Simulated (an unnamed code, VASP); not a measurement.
ScAl4As in VASP and in the unnamed code

File INCAR:

```
ALGO = Normal ; EDIFF = 1E-7
EDIFFG = -0.01 ; ENCUT = 510
GGA = PE ; GGA_COMPAT = F
IBRION = 2 ; ISIF = 3
ISMEAR = 0 ; LASPH = T
LCHARG = F ; LREAL = F
LWAVE = F ; NELM = 120
NELMIN = 4 ; NSW = 100
PREC = Accurate ; SIGMA = 0.1
```

KPOINTS

```
k-points
0
Gamma
  8 8 8
```

Contents of POSCAR:

```
ScAl4As
1.0
    0.0000000000      4.5207988823      4.5207988823
    4.5207988823      0.0000000000      4.5207988823
    4.5207988823      4.5207988823      0.0000000000
Sc Al As
1 4 1
Direct
    0.5000000000      0.5000000000      0.5000000000
    0.9004889207      0.2985332378      0.9004889207
    0.9004889207      0.9004889207      0.9004889207
    0.2985332378      0.9004889207      0.9004889207
    0.9004889207      0.9004889207      0.2985332378
    0.7500000000      0.7500000000      0.7500000000
```

Input for the unnamed code:

```yaml
crystal:
  lattice:
    - [0.0, 4.5207988823, 4.5207988823]
    - [4.5207988823, 0.0, 4.5207988823]
    - [4.5207988823, 4.5207988823, 0.0]
  atoms:
    - { symbol: Sc, position: [0.5, 0.5, 0.5] }
    - { symbol: Al, position: [0.9004889207, 0.2985332378, 0.9004889207] }
    - { symbol: Al, position: [0.9004889207, 0.9004889207, 0.9004889207] }
    - { symbol: Al, position: [0.2985332378, 0.9004889207, 0.9004889207] }
    - { symbol: Al, position: [0.9004889207, 0.9004889207, 0.2985332378] }
    - { symbol: As, position: [0.75, 0.75, 0.75] }
basis:
  ecutwfc: 420
kpoints:
  mp_grid: { grid: [8, 8, 8] }
hamiltonian:
  xc: pbe
scf:
  occupations: { method: gaussian, width: 0.1 }
output:
  forces: true
  stress: true
  eigenvalues: true
  write_density: true
  write_potential: true
  elf: true
  volumetric_format: npy
relax:
  adjacent_minimum: "off"
  f_tol: 0.01
  max_steps: 80
  cell: { stress_tol: 0.05 }
```

Alike in both runs: task relaxation of cell and atoms; functional PBE; k mesh 8 × 8 × 8; occupations gaussian, width 0.1 eV; no spin polarisation.

|  | VASP | unnamed code |
| --- | --- | --- |
| version | VASP 6.6.1 | unnamed code |
| potentials or method | VASP PAW PBE potentials, release 64 (Sc_sv, Al, As_d) | scalar-relativistic, plane waves, PAW |
| plane-wave cutoff (eV) | 510 | 420 |
| valence electrons in the cell | 38 | 38 |

The unnamed code gave:

| Property | Result |
| --- | --- |
| gap on the k mesh at the Fermi level, each at its own relaxed structure (eV) | none |
| relaxed volume (Å³/atom) | 30.99 |
| relaxed length of the cell vector where the two differ most in proportion (Å) | 6.406 |

Problem. Estimate VASP's values.

Solution. gap on the k mesh at the Fermi level, each at its own relaxed structure (eV): none; relaxed volume (Å³/atom): 30.96; relaxed length of the cell vector where the two differ most in proportion (Å): 6.405.

A gap of «none» marks a metal or a gap that the smearing closes.

Cost of the runs:

|  | VASP | unnamed code |
| --- | --- | --- |
| wall time | not given | 109 s |
| run on | 1 core | 1 thread |
| processor | Intel Xeon 6975P-C (Granite Rapids) | Intel Xeon at 2.5 GHz (Skylake/Cascade Lake) |
| launch command | `mpirun -np 1 vasp_std > vasp.out` | `dft run input.yaml --threads 1 --pin off --max-ram 2560MiB --backend cpu --events-out ev --progress --plain --runs-dir out` |

Each time is that of a single run on a shared host, so it is rough. The unnamed code's time covers its whole relaxation, of 4 steps. The unnamed code was a development build. These times show the scale of the cost.
